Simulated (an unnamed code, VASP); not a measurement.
# HF in VASP and in the unnamed code

File INCAR:

```
SYSTEM = HF
  PREC = Accurate
  ENCUT = 600
  EDIFF = 1E-7
  ISMEAR = 0
  SIGMA = 0.1
  LREAL = .False.
  LASPH = .True.
  NELM = 100
  ALGO = Normal
  ISIF = 3
  LWAVE = .False.
  LCHARG = .False.
  GGA = PE
  IBRION = 2
  NSW = 90
  EDIFFG = -0.04
```

KPOINTS

```
regular mesh
0
Gamma
  6 6 4
  0 0 0
```

The input POSCAR:

```
HF
1.0
    3.1483949697      0.0000000000      0.0000000000
    0.0000000000      3.1483949697      0.0000000000
    0.0000000000      0.0000000000      3.9782708177
H F
2 2
Direct
    0.0000000000      0.5000000000      0.2351000000
    0.5000000000      0.0000000000      0.7649000000
    0.0000000000      0.0000000000      0.0000000000
    0.5000000000      0.5000000000      0.0000000000
```

Input for the unnamed code:

```yaml
crystal:
  lattice:
    - [3.1483949697, 0.0, 0.0]
    - [0.0, 3.1483949697, 0.0]
    - [0.0, 0.0, 3.9782708177]
  atoms:
    - { symbol: H, position: [0.0, 0.5, 0.2351] }
    - { symbol: H, position: [0.5, 0.0, 0.7649] }
    - { symbol: F, position: [0.0, 0.0, 0.0] }
    - { symbol: F, position: [0.5, 0.5, 0.0] }
basis:
  ecutwfc: 420
kpoints:
  mp_grid: { grid: [6, 6, 4] }
hamiltonian:
  xc: pbe
scf:
  occupations: { method: gaussian, width: 0.1 }
  lower_state_search: "off"
output:
  forces: true
  stress: true
  eigenvalues: true
relax:
  adjacent_minimum: "off"
  f_tol: 0.04
  max_steps: 70
  cell: { stress_tol: 0.4 }
```

Alike in both runs: task relaxation of cell and atoms; functional PBE; k mesh 6 × 6 × 4; occupations gaussian, width 0.1 eV; no spin polarisation.

|  | VASP | unnamed code |
| --- | --- | --- |
| version | VASP 6.6.1 | unnamed code |
| potentials or method | VASP PAW PBE potentials, release 64 (H, F), cutoff 600 eV | scalar-relativistic, plane waves, PAW |
| valence electrons in the cell | 16 | 16 |

The unnamed code gave:

| Property | Result |
| --- | --- |
| gap on the k mesh at the Fermi level, each at its own relaxed structure (eV) | 3.01 |
| relaxed volume (Å³/atom) | 9.63 |
| relaxed cell length with the largest relative difference (Å) | 3.923 |

Q: What did VASP give for the same quantities?

A: gap on the k mesh at the Fermi level, each at its own relaxed structure (eV): 2.94; relaxed volume (Å³/atom): 8.56; relaxed cell length with the largest relative difference (Å): 3.519.

One of these differences is far larger than is usual between the two programs; its cause wasn't traced.

Run times:

|  | VASP | unnamed code |
| --- | --- | --- |
| wall time | not given | 9.4 s |
| run on | 1 core | 1 thread |
| processor | Intel Xeon Platinum 8488C (Sapphire Rapids) | Arm Neoverse V1 |
| launch command | `mpirun -np 1 vasp_std > vasp.out` | `dft run input.yaml --threads 1 --pin off --max-ram 2560MiB --backend cpu --events-out ev --progress --plain --runs-dir out` |

Each time is that of a single run on a host shared with other jobs, which can slow it. The unnamed code's time covers its whole relaxation, of 8 steps. The unnamed code was a development build. These times show the scale of the cost.
